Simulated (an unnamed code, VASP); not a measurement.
# GdB in VASP and in the unnamed code

Contents of INCAR:

```
ALGO = Normal
EDIFF = 1E-7
ENCUT = 520
GGA = PE
ISIF = 2
ISMEAR = 0
ISPIN = 2
LASPH = True
LCHARG = False
LDAU = True
LDAUJ = 0 0
LDAUL = 3 -1
LDAUPRINT = 1
LDAUTYPE = 2
LDAUU = 6 0
LMAXMIX = 6
LORBIT = 11
LREAL = False
LWAVE = False
MAGMOM = 7.88 0.44
NBANDS = 22
NELM = 150
PREC = Accurate
SIGMA = 0.05
```

The input KPOINTS:

```
k-points
0
Gamma
  10 10 10
```

Contents of POSCAR:

```
GdB
1.0
    0.0000000000      2.7975199250      2.7975199250
    2.7975199250      0.0000000000      2.7975199250
    2.7975199250      2.7975199250      0.0000000000
Gd B
1 1
Direct
    0.5000000000      0.5000000000      0.5000000000
    0.0000000000      0.0000000000      0.0000000000
```

Input for the unnamed code:

```yaml
crystal:
  lattice:
    - [0.0, 2.797519925, 2.797519925]
    - [2.797519925, 0.0, 2.797519925]
    - [2.797519925, 2.797519925, 0.0]
  atoms:
    - { symbol: Gd, position: [0.5, 0.5, 0.5], spin: 7.88 }
    - { symbol: B, position: [0.0, 0.0, 0.0] }
basis:
  ecutwfc: 420
  ecutrho_ratio: 4
kpoints:
  mp_grid: { grid: [10, 10, 10] }
hamiltonian:
  xc: pbe
  hubbard:
    sites:
      - { species: Gd, l: f, u_eff: 6.0, starting_ns: start.occupation_matrices }
    ns_hold: { iters: 6 }
scf:
  occupations: { method: gaussian, width: 0.05 }
  lower_state_search: "off"
output:
  forces: true
  stress: true
  eigenvalues: true
  populations: true
  hubbard: { sites: [{ species: Gd, l: f }] }
magnetization:
  spin_polarized: true
```

Alike in both runs: task single point; functional PBE; k mesh 10 × 10 × 10; occupations gaussian, width 0.05 eV; collinear spin; Hubbard terms Gd f U = 6.0 eV.

|  | VASP | unnamed code |
| --- | --- | --- |
| version | VASP 6.6.1 | unnamed code |
| potentials or method | VASP PAW PBE potentials, release 64 (Gd, B) | scalar-relativistic, plane waves, PAW |
| plane-wave cutoff (eV) | 520 | 420 |
| valence electrons in the cell | 21 | 21 |

The unnamed code gave:

| Quantity | Value |
| --- | --- |
| gap on the k mesh at the Fermi level (eV) | none |
| pressure (GPa) | -6.2 |
| net moment per atom (μB) | 4.02 |
| size of the moment on the site where the two differ most (μB) | 0.40 |

Question: What did VASP give for the same quantities?

Answer: gap on the k mesh at the Fermi level (eV): none; pressure (GPa): -6.0; net moment per atom (μB): 4.02; size of the moment on the site where the two differ most (μB): 0.22.

Site moments also hang on the region over which each program counts them. The programs project onto different local orbitals, so the same U acts differently, and such runs can settle in different states. A gap of «none» marks a metal or a gap that the smearing closes. The unnamed code's warnings: filled band counts differ across k points, stability check not made.

Neither program's run includes spin-orbit coupling.

Time and hardware:

- unnamed code: 3.9 s of wall time on 2 threads of an Arm Neoverse V2, started by `dft run input.yaml --threads 2 --pin off --max-ram 2662MiB --backend cpu --events-out ev --progress --plain --runs-dir out`.

Each run was timed once on a host shared with other jobs, which can slow it. A run may also have computed things that aren't shown. The unnamed code was a development build.
